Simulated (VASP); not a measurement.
# Sn3H8 in VASP: a series of runs

Sn3H8 is run at these levels: PBE; tasks: single point, relaxation of the atoms.

Everything below comes from runs of VASP 6.6.1. Logs are shortened: lines on timing, memory, paths and dates and some standing lists are left out, and cuts for length are marked.

### 1 The cell of the first run

The cell holds a cluster in a box, 11 atoms: a = 11.600 Å, b = 13.600 Å, c = 13.900 Å, α = 90.00°, β = 90.00°, γ = 90.00°.

### 2 Single point, PBE

INCAR

```
SYSTEM = Sn3H8
PREC = Accurate ; ENCUT = 520
EDIFF = 1E-6 ; ISMEAR = 0
SIGMA = 0.05 ; LREAL = .False.
LASPH = .True. ; NELM = 100
ALGO = Normal ; ISIF = 2
LWAVE = .False. ; LCHARG = .False.
GGA = PE ; NBANDS = 36
```

KPOINTS

```
Automatic mesh
0
Gamma
  1 1 1
  0 0 0
```

POSCAR

```
Sn3H8
1.0
   11.6000000000      0.0000000000      0.0000000000
    0.0000000000     13.6000000000      0.0000000000
    0.0000000000      0.0000000000     13.9000000000
Sn H
3 8
Direct
    0.5690540634      0.6211670179      0.6185531162
    0.4348192828      0.5000000000      0.5000000000
    0.5690540634      0.3788329821      0.3814468838
    0.4843417067      0.6947885151      0.6905817020
    0.6562684084      0.6960092855      0.5499380063
    0.6562665114      0.5510393892      0.6917824818
    0.3459336317      0.5720648918      0.4294926068
    0.3459336317      0.4279351082      0.5705073932
    0.4843417067      0.3052114849      0.3094182980
    0.6562684084      0.3039907145      0.4500619937
    0.6562665114      0.4489606108      0.3082175182
```

Potentials or basis: VASP PAW PBE potentials, release 64 (Sn_d, H).

On the command line:

```console
cat potpaw_PBE.64/Sn_d/POTCAR potpaw_PBE.64/H/POTCAR > POTCAR
mpirun -np 1 vasp_gam > vasp.out
```

OUTCAR:

```text
SYSTEM = Sn3H8
   PREC = Accurate
   ENCUT = 520
   EDIFF = 1E-6
   ISMEAR = 0
   LREAL = .False.
   LASPH = .True.
   NELM = 100
   ISIF = 2
   GGA = PE

 ion  position               nearest neighbor table
   1  0.569  0.621  0.619-   6 1.72   5 1.72   4 1.72   2 2.80
   2  0.435  0.500  0.500-   7 1.73   8 1.73   1 2.80   3 2.80
   3  0.569  0.379  0.381-  11 1.72  10 1.72   9 1.72   2 2.80
   4  0.484  0.695  0.691-   1 1.72
   5  0.656  0.696  0.550-   1 1.72
   6  0.656  0.551  0.692-   1 1.72
   7  0.346  0.572  0.429-   2 1.73
   8  0.346  0.428  0.571-   2 1.73
   9  0.484  0.305  0.309-   3 1.72
  10  0.656  0.304  0.450-   3 1.72
  11  0.656  0.449  0.308-   3 1.72

  LATTYP: Found a simple orthorhombic cell.
 ALAT       =    11.6000000000
 B/A-ratio  =     1.1724137931
 C/A-ratio  =     1.1982758621

  Lattice vectors:

 A1 = (  11.6000000000,   0.0000000000,   0.0000000000)
 A2 = (   0.0000000000,  13.6000000000,   0.0000000000)
 A3 = (   0.0000000000,   0.0000000000,  13.9000000000)

Analysis of symmetry for initial positions (statically):
=====================================================================
 Subroutine PRICEL returns:
 Original cell was already a primitive cell.

 Routine SETGRP: Setting up the symmetry group for a
 simple orthorhombic supercell.

 Subroutine GETGRP returns: Found  2 space group operations
 (whereof  2 operations were pure point group operations)
 out of a pool of  8 trial point group operations.

The static configuration has the point symmetry C_2 .

Analysis of symmetry for dynamics (positions and initial velocities):
=====================================================================
 Subroutine PRICEL returns:
 Original cell was already a primitive cell.

 Routine SETGRP: Setting up the symmetry group for a
 simple orthorhombic supercell.

 Subroutine GETGRP returns: Found  2 space group operations
 (whereof  2 operations were pure point group operations)
 out of a pool of  8 trial point group operations.

The dynamic configuration has the point symmetry C_2 .

 Subroutine INISYM returns: Found  2 space group operations
 (whereof  2 operations are pure point group operations),
 and found     1 'primitive' translations

----------------------------------------------------------------------------------------

                                     Primitive cell

  volume of cell :    2192.8640

  direct lattice vectors                    reciprocal lattice vectors
    11.600000000  0.000000000  0.000000000     0.086206897  0.000000000  0.000000000
     0.000000000 13.600000000  0.000000000     0.000000000  0.073529412  0.000000000
     0.000000000  0.000000000 13.900000000     0.000000000  0.000000000  0.071942446

  length of vectors
    11.600000000 13.600000000 13.900000000     0.086206897  0.073529412  0.071942446

  position of ions in fractional coordinates (direct lattice)
     0.569054063  0.621167018  0.618553116
     0.434819283  0.500000000  0.500000000
     0.569054063  0.378832982  0.381446884
     0.484341707  0.694788515  0.690581702
     0.656268408  0.696009285  0.549938006
     0.656266511  0.551039389  0.691782482
     0.345933632  0.572064892  0.429492607
     0.345933632  0.427935108  0.570507393
     0.484341707  0.305211485  0.309418298
     0.656268408  0.303990715  0.450061994
     0.656266511  0.448960611  0.308217518

  ion indices of the primitive-cell ions
   primitive index   ion index
                 1           1
                 2           2
                 3           3
                 4           4
                 5           5
                 6           6
                 7           7
                 8           8
                 9           9
                10          10
                11          11

----------------------------------------------------------------------------------------

 KPOINTS: Automatic mesh

Automatic generation of k-mesh.
 Grid dimensions read from file:
 generate k-points for:    1    1    1

 Generating k-lattice:

  Cartesian coordinates                     Fractional coordinates (reciprocal lattice)
     0.086206897  0.000000000  0.000000000     1.000000000  0.000000000  0.000000000
     0.000000000  0.073529412  0.000000000     0.000000000  1.000000000  0.000000000
     0.000000000  0.000000000  0.071942446     0.000000000  0.000000000  1.000000000

  Length of vectors
     0.086206897  0.073529412  0.071942446

  Shift w.r.t. Gamma in fractional coordinates (k-lattice)
     0.000000000  0.000000000  0.000000000

 Subroutine IBZKPT returns following result:
 ===========================================

 Found      1 irreducible k-points:

 Following reciprocal coordinates:
            Coordinates               Weight
  0.000000  0.000000  0.000000      1.000000
   k-points           NKPTS =      1   k-points in BZ     NKDIM =      1   number of bands    NBANDS=     36
   number of dos      NEDOS =    301   number of ions     NIONS =     11
   total plane-waves  NPLWV = ******
   dimension x,y,z NGX =    90 NGY =  108 NGZ =  108
   dimension x,y,z NGXF=   180 NGYF=  216 NGZF=  216
   ions per type =               3   8
   NGX,Y,Z   is equivalent  to a cutoff of  12.90, 13.20, 12.92 a.u.
   NGXF,Y,Z  is equivalent  to a cutoff of  25.80, 26.40, 25.83 a.u.
 SYSTEM =  Sn3H8
   PREC   = accura    normal or accurate (medium, high low for compatibility)
   ISTART =      0    job   : 0-new  1-cont  2-samecut
   ICHARG =      2    charge: 1-file 2-atom 10-const
   ISPIN  =      1    spin polarized calculation?
   LNONCOLLINEAR =      F non collinear calculations
   LSORBIT =      F    spin-orbit coupling
   LASPH  =      T    aspherical Exc in radial PAW
   ENCUT  =  520.0 eV  38.22 Ry    6.18 a.u.  21.57 25.29 25.84*2*pi/ulx,y,z
   NELM   =    100;   NELMIN=  2; NELMDL= -5     # of ELM steps
   EDIFF  = 0.1E-05   stopping-criterion for ELM
   LREAL  =      F    real-space projection
   EDIFFG = 0.1E-04   stopping-criterion for IOM
   NSW    =      0    number of steps for IOM
   IBRION =     -1    ionic relax: 0-MD 1-quasi-New 2-CG
   NFREE  =      0    steps in history (QN), initial steepest desc. (CG)
   ISIF   =      2    stress and relaxation
   ISYM   =      2    0-nonsym 1-usesym 2-fastsym
   POTIM  = 0.5000    time-step for ionic-motion
   TEBEG  =    0.0;   TEEND  =   0.0 temperature during run
   PSTRESS=    0.0 pullay stress
   NELECT =      50.0000    total number of electrons
   NUPDOWN=      -1.0000    fix difference up-down
   EMIN   =  10.00;   EMAX   =-10.00  energy-range for DOS
   EFERMI =   0.00;   METHOD = LEGACY
   ISMEAR =     0;   SIGMA  =   0.05  broadening in eV -4-tet -1-fermi 0-gaus
   EFERMI_NEDOS =   21; number of points for ismear=-14 and -15
   IALGO  =     38    algorithm
   IMIX   =      4    mixing-type and parameters
     AMIX     =   0.40;   BMIX     =  1.00
     AMIX_MAG =   1.60;   BMIX_MAG =  1.00
  volume/ion in A,a.u.               =     199.35      1345.29
  Fermi-wavevector in a.u.,A,eV,Ry     =   0.464224  0.877256  2.932109  0.215504
  Thomas-Fermi vector in A             =   1.452840
   LORBIT       =      0    0 simple, 1 ext, 2 COOP (PROOUT), +10 PAW based schemes
   GGA     = PE    functional components
   LHFCALC =     F    Hartree Fock is set to
   AEXX    =    0.0000 exact exchange contribution
   IVDW    =     0    specifies the selected vdW correction
   LEPSILON=     F    determine dielectric tensor
   LRPA    =     F    only Hartree local field effects (RPA)
 non-spin polarized calculation
 Gauss-broadening in eV      SIGMA  =   0.05
  energy-cutoff  :      520.00
  volume of cell :     2192.86
 maximum number of plane-waves:     29508
 NGX is ok and might be reduce to    90

 number of electron      50.0000013 magnetization

 Free energy of the ion-electron system (eV)
  ---------------------------------------------------
  ext. energy  EPLUGINS =         0.00000000
  ---------------------------------------------------
  free energy    TOTEN  =       -35.69700569 eV

  energy without entropy =      -35.69700569  energy(sigma->0) =      -35.69700569

 E-fermi :  -5.6677     XC(G=0):  -1.1570

 val. band max:       -5.9401349989   @ k =   0.0000   0.0000   0.0000
 cond. band min:      -1.4028181642   @ k =   0.0000   0.0000   0.0000
 fundamental gap:      4.5373168347
 Fermi energy:        -5.6677035861

 k-point     1 :       0.0000    0.0000    0.0000
  band No.  band energies     occupation
      1     -25.3594      2.00000
      2     -25.3357      2.00000
      3     -25.2329      2.00000
      4     -25.2265      2.00000
      5     -25.2162      2.00000
      6     -25.1870      2.00000
      7     -25.1700      2.00000
      8     -25.1224      2.00000
      9     -25.1151      2.00000
     10     -25.0780      2.00000
     11     -25.0654      2.00000
     12     -25.0427      2.00000
     13     -25.0395      2.00000
     14     -25.0158      2.00000
     15     -24.9596      2.00000
     16     -12.9373      2.00000
     17     -12.1541      2.00000
     18     -11.1049      2.00000
     19      -7.7682      2.00000
     20      -7.5632      2.00000
     21      -7.4231      2.00000
     22      -7.4080      2.00000
     23      -7.1367      2.00000
     24      -6.4963      2.00000
     25      -5.9401      2.00000
     26      -1.4028      0.00000
     27      -0.7359      0.00000
     28      -0.6614      0.00000
     29      -0.4915      0.00000
     30      -0.2476      0.00000
     31       0.0278      0.00000
     32       0.3162      0.00000
     33       0.5139      0.00000
     34       0.5249      0.00000
     35       0.7045      0.00000
     36       0.7757      0.00000

------------------------ aborting loop because EDIFF is reached ----------------------------------------

  FORCE on cell =-STRESS in cart. coord.  units (eV):
  Direction    XX          YY          ZZ          XY          YZ          ZX
  --------------------------------------------------------------------------------------
  -------------------------------------------------------------------------------------
  Total       -0.2114337     -0.1967870     -0.1956510      0.0000000      0.0409596      0.0000000
  in kB       -0.1544803     -0.1437790     -0.1429490      0.0000000      0.0299264      0.0000000
  external PRESSURE =      -0.1470694 kB  Pullay stress =       0.0000000 kB

 VOLUME and BASIS-vectors are now :
 -----------------------------------------------------------------------------
  energy-cutoff  :      520.00
  volume of cell :     2192.86
      direct lattice vectors                 reciprocal lattice vectors
    11.600000000  0.000000000  0.000000000     0.086206897  0.000000000  0.000000000
     0.000000000 13.600000000  0.000000000     0.000000000  0.073529412  0.000000000
     0.000000000  0.000000000 13.900000000     0.000000000  0.000000000  0.071942446

 POSITION                                       TOTAL-FORCE (eV/Angst)
 -----------------------------------------------------------------------------------
      6.60103      8.44787      8.59789         0.015153      0.014787      0.014721
      5.04390      6.80000      6.95000        -0.021416      0.000000      0.000000
      6.60103      5.15213      5.30211         0.015153     -0.014787     -0.014721
      5.61836      9.44912      9.59909         0.009389     -0.012773     -0.012782
      7.61271      9.46573      7.64414        -0.012309     -0.010372      0.010881
      7.61269      7.49414      9.61578        -0.012320      0.010852     -0.010303
      4.01283      7.78008      5.96995         0.010796     -0.008621      0.008666
      4.01283      5.81992      7.93005         0.010796      0.008621     -0.008666
      5.61836      4.15088      4.30091         0.009389      0.012773      0.012782
      7.61271      4.13427      6.25586        -0.012309      0.010372     -0.010881
      7.61269      6.10586      4.28422        -0.012320     -0.010852      0.010303
 -----------------------------------------------------------------------------------
    total drift:                                0.000725     -0.000000      0.000002

  FREE ENERGIE OF THE ION-ELECTRON SYSTEM (eV)
  ---------------------------------------------------
  free  energy   TOTEN  =       -35.6970056896 eV

  energy  without entropy=      -35.6970056896  energy(sigma->0) =      -35.69700569
```

It took 7.1 min on 1 thread of Intel Xeon Platinum 8259CL at 2.50GHz (Skylake/Cascade Lake), shared host; peak memory 1.4 GiB.

Results:

| Property | Result |
| --- | --- |
| Free energy | -35.6970 eV |
| Largest force | 0.026 eV/Å |
| Gap between the frontier levels | 4.54 eV |

Forces on the atoms (eV/Å):
```
Sn   0.015  0.015  0.015
Sn  -0.021  0.000  0.000
Sn   0.015 -0.015 -0.015
H    0.009 -0.013 -0.013
H   -0.012 -0.010  0.011
H   -0.012  0.011 -0.010
H    0.011 -0.009  0.009
H    0.011  0.009 -0.009
H    0.009  0.013  0.013
H   -0.012  0.010 -0.011
H   -0.012 -0.011  0.010
```

Levels at points of the mesh, in eV from the valence-band top:
```tsv
k point	band 21	band 22	band 23	band 24	band 25	band 26	band 27	band 28	band 29	band 30
(0.00, 0.00, 0.00)	-1.48	-1.47	-1.20	-0.56	0.00	4.54	5.20	5.28	5.45	5.69
```

Caveat: spin-orbit coupling is left out, which moves the levels of the heavy elements.

### 3 Relaxation of the atoms, PBE

INCAR

```
SYSTEM = Sn3H8
PREC     = Accurate       ! precision mode
ENCUT    = 520            ! plane-wave cutoff, eV
EDIFF    = 1E-6           ! SCF threshold, eV
ISMEAR   = 0              ! smearing method
SIGMA    = 0.05           ! smearing width, eV
LREAL    = .False.        ! projectors in reciprocal space
LASPH    = .True.         ! aspherical terms in the spheres
NELM     = 60             ! most SCF steps
ALGO     = Normal         ! electronic algorithm
ISIF     = 2              ! what is computed and relaxed
LWAVE    = .False.        ! write WAVECAR
LCHARG   = .False.        ! write CHGCAR
GGA      = PE             ! functional
IBRION   = 2              ! ionic algorithm
NSW      = 60             ! ionic steps
EDIFFG   = -0.03          ! ionic threshold
```

KPOINTS is that of step 2.

POSCAR

```
Sn3H8
1.0
   11.6000000000      0.0000000000      0.0000000000
    0.0000000000     13.6000000000      0.0000000000
    0.0000000000      0.0000000000     13.9000000000
Sn H
3 8
Direct
    0.5717095852      0.6223281159      0.6196879408
    0.4282904148      0.5000000000      0.5000000000
    0.5717095852      0.3776718841      0.3803120592
    0.4861024763      0.6953459441      0.6911298446
    0.6573166941      0.6953459441      0.5482460369
    0.6573166941      0.5493102878      0.6911298446
    0.3426833059      0.5730178282      0.4285580962
    0.3426833059      0.4269821718      0.5714419038
    0.4861024763      0.3046540559      0.3088701554
    0.6573166941      0.3046540559      0.4517539631
    0.6573166941      0.4506897122      0.3088701554
```

Potentials or basis: VASP PAW PBE potentials, release 64 (Sn_d, H).

On the command line:

```console
cat potpaw_PBE.64/Sn_d/POTCAR potpaw_PBE.64/H/POTCAR > POTCAR
mpirun -np 1 vasp_gam > vasp.out
```

It took 25 min on 1 thread of Intel Xeon Platinum 8259CL at 2.50GHz (Skylake/Cascade Lake), shared host; peak memory 1.5 GiB.

It converged, with:

```yaml
Free_energy: -35.6961 eV
Energy_gained_by_relaxing: 4.0 meV/atom
Ionic_steps: 9
Largest_force_after_relaxing: 0.022 eV/Å
Gap_between_the_frontier_levels: 4.52 eV
```

Forces in eV/Å, atoms in the order of the input:
```
Sn  -0.007  0.001  0.001
Sn   0.004  0.000  0.000
Sn  -0.007 -0.001 -0.001
H   -0.016 -0.001 -0.001
H    0.000  0.002 -0.014
H    0.000 -0.014  0.002
H    0.021 -0.004  0.004
H    0.021  0.004 -0.004
H   -0.016  0.001  0.001
H    0.000 -0.002  0.014
H    0.000  0.014 -0.002
```

Step by step:
```
step  energy change (eV)  largest force (eV/Å)  pressure (GPa)
   1              0.0000                0.7193           -0.06
   2             -0.0312                0.2097           -0.08
   3             -0.0315                0.2360           -0.08
   4             -0.0393                0.1359           -0.05
   5             -0.0432                0.0567           -0.02
   6             -0.0433                0.0647           -0.02
   7             -0.0438                0.0337           -0.01
   8             -0.0438                0.0305           -0.01
   9             -0.0440                0.0219           -0.01
```

Final structure:
```cif
data_structure
_symmetry_space_group_name_H-M 'P 1'
_symmetry_Int_Tables_number 1
_cell_length_a 11.6000
_cell_length_b 13.6000
_cell_length_c 13.9000
_cell_angle_alpha 90.000
_cell_angle_beta 90.000
_cell_angle_gamma 90.000
_cell_volume 2192.86
loop_
_atom_site_label
_atom_site_type_symbol
_atom_site_fract_x
_atom_site_fract_y
_atom_site_fract_z
_atom_site_occupancy
Sn1 Sn 0.56918 0.62056 0.61796 1
Sn2 Sn 0.43280 0.50000 0.50000 1
Sn3 Sn 0.56918 0.37944 0.38205 1
H1 H 0.48690 0.69504 0.69083 1
H2 H 0.65658 0.69468 0.54900 1
H3 H 0.65657 0.55009 0.69047 1
H4 H 0.34365 0.57193 0.42962 1
H5 H 0.34365 0.42807 0.57038 1
H6 H 0.48690 0.30496 0.30917 1
H7 H 0.65658 0.30532 0.45100 1
H8 H 0.65657 0.44991 0.30952 1
```

Levels at points of the mesh, in eV from the valence-band top:
```tsv
k point	band 22	band 23	band 24	band 25	band 26	band 27	band 28	band 29
(0.00, 0.00, 0.00)	-1.46	-1.20	-0.58	0.00	4.52	5.19	5.28	5.43
```

Caveat: spin-orbit coupling is left out, which moves the levels of the heavy elements.
